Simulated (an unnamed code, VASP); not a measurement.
## Ta: VASP beside the unnamed code

File INCAR:

```
SYSTEM = Ta
PREC = Accurate ; ENCUT = 520
EDIFF = 1E-6 ; ISMEAR = 0
SIGMA = 0.15 ; LREAL = .FALSE.
LASPH = .TRUE. ; NELM = 60
ALGO = Fast ; ISIF = 2
LWAVE = .FALSE. ; LCHARG = .TRUE.
GGA = PS ; LELF = .TRUE.
LVHAR = .TRUE. ; NBANDS = 12
```

KPOINTS

```
regular mesh
0
G
  20 20 20
  0 0 0
```

Contents of POSCAR:

```
Ta
1.0
   -1.6512800000      1.6512800000      1.5852288000
    1.6512800000     -1.6512800000      1.5852288000
    1.6512800000      1.6512800000     -1.5852288000
Ta
1
Direct
    0.0000000000      0.0000000000      0.0000000000
```

Input for the unnamed code:

```yaml
crystal:
  lattice:
    - [-1.65128, 1.65128, 1.5852288]
    - [1.65128, -1.65128, 1.5852288]
    - [1.65128, 1.65128, -1.5852288]
  atoms:
    - { symbol: Ta, position: [0.0, 0.0, 0.0] }
basis:
  ecutwfc: 420
kpoints:
  mp_grid: { grid: [20, 20, 20] }
hamiltonian:
  xc: pbesol
scf:
  occupations: { method: gaussian, width: 0.15 }
output:
  forces: true
  stress: true
  eigenvalues: true
```

Change from the starting cell: strain +0.000 along x and y, -0.040 along z, atoms carried along.

Alike in both runs: task single point; functional PBEsol; k mesh 20 × 20 × 20; occupations gaussian, width 0.15 eV; no spin polarisation.

|  | VASP | unnamed code |
| --- | --- | --- |
| version | VASP 6.6.1 | unnamed code |
| potentials or method | VASP PAW PBE potentials, release 64 (Ta_pv) | scalar-relativistic, plane waves, PAW |
| plane-wave cutoff (eV) | 520 | 420 |
| valence electrons in the cell | 11 | 13 |

|  | VASP | unnamed code | unnamed code less VASP |
| --- | --- | --- | --- |
| gap on the k mesh at the Fermi level (eV) | none | none | - |
| pressure (GPa) | 5.2 | 4.9 | -0.25 |
| traceless stress, the component that is largest in VASP (GPa) | 3.49 | 3.49 | +0.009 |

VASP's potentials were made for PBE, not for PBEsol. A gap of «none» marks a metal or a gap that the smearing closes. VASP's potentials hold 11 valence electrons a cell and the unnamed code's 13, so a difference there can come from the potentials and not from the codes.

Spin-orbit coupling is off throughout.

Time and hardware:

|  | VASP | unnamed code |
| --- | --- | --- |
| wall time | not given | 9.8 s |
| run on | 1 core | 1 thread |
| processor | AMD EPYC 7R13 | Intel Xeon at 2.5 GHz (Skylake/Cascade Lake) |
| launch command | `mpirun -np 1 vasp_std > vasp.out` | `dft run input.yaml --threads 1 --pin off --max-ram 2560MiB --backend cpu --events-out ev --progress --plain --runs-dir out` |

Each time is that of a single run on a shared host, so it is rough. A time includes anything else that the run computed. The unnamed code was a development build.
